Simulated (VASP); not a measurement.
## Li: single point with PBE

Li:

```
Li
1.0
    -1.71547    1.71547    1.71547
     1.71547   -1.71547    1.71547
     1.71547    1.71547   -1.71547
Li
1
Direct
  0.00000 0.00000 0.00000
```

```yaml
Program: VASP 6.6.1
Task: single point
Functional: PBE
Potentials_or_basis: VASP PAW PBE potentials, release 64 (Li_sv)
Cutoff: 520 eV
k_mesh: 9 × 9 × 9
Occupations: methfessel-paxton, width 0.1 eV
Spin: no spin polarisation
```

* Band gap on the k mesh: zero (an odd number of electrons rules out a gap without spin polarisation)

Levels at points of the mesh, in eV from the Fermi level:
```tsv
k point	band 1	band 2	band 3	band 4	band 5	band 6
(0.00, 0.00, 0.00)	-46.48	-3.53	14.68	14.68	14.68	19.46
```

Run time: 3.3 s on 1 thread of Intel(R) Xeon(R) Processor (Emerald Rapids), on a shared host, peak memory 0.12 GiB.
